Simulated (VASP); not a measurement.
# InSe2: single point with PBEsol

The system is InSe2.

```
In Se
1.0
     3.92708   -0.05184    0.04150
    -0.05184    3.86016    0.01386
     0.10256    0.03425    9.69354
In Se
2 4
Direct
  0.02074 0.50400 0.70641
  0.50419 0.02990 0.28292
  0.99386 0.52093 0.37688
  0.48230 0.05481 0.62935
  0.97849 0.96352 0.00431
  0.49894 0.46468 0.98522
```

```json
{"Program": "VASP 6.6.1", "Task": "single point", "Functional": "PBEsol", "Potentials or basis": "VASP PAW PBE potentials, release 64 (In_d, Se)", "Cutoff": "520 eV", "k mesh": "1 × 1 × 1", "Occupations": "gaussian, width 0.1 eV", "Spin": "no spin polarisation", "Dipole correction": "no", "Further INCAR settings": "ALGO = Normal; EDIFF = 1e-06; NBANDS = 34"}
```

- Pressure: 13.0 GPa
- Largest force: 3.199 eV/Å

Forces on the atoms (eV/Å):
```
In  -1.084  1.351 -2.689
In  -0.170 -0.120  2.985
Se   0.077  0.241 -0.070
Se   1.200 -1.425 -0.246
Se   0.410  0.093  0.168
Se  -0.433 -0.141 -0.149
```

Stress tensor (GPa, compression positive):
```
21.38  2.45 -0.81
 2.45 18.74  1.32
-0.81  1.32 -1.02
```

Levels at points of the mesh, in eV from the Fermi level:
```
           k point  band 22  band 23  band 24  band 25  band 26  band 27  band 28  band 29
(0.00, 0.00, 0.00)    -1.10    -0.95    -0.49    -0.16     0.16     0.79     1.26     2.47
```

It took 24 s on 1 thread of Intel Xeon 8481C, with other jobs on the host, peak memory 0.22 GiB.

Caveat: the k points lie up to 1.63 Å⁻¹ apart, too coarse for converged energies, forces and pressures; the PAW data sets were made with another functional, which shifts forces and pressure a little; spin-orbit coupling is left out, which moves the levels of the heavy elements.
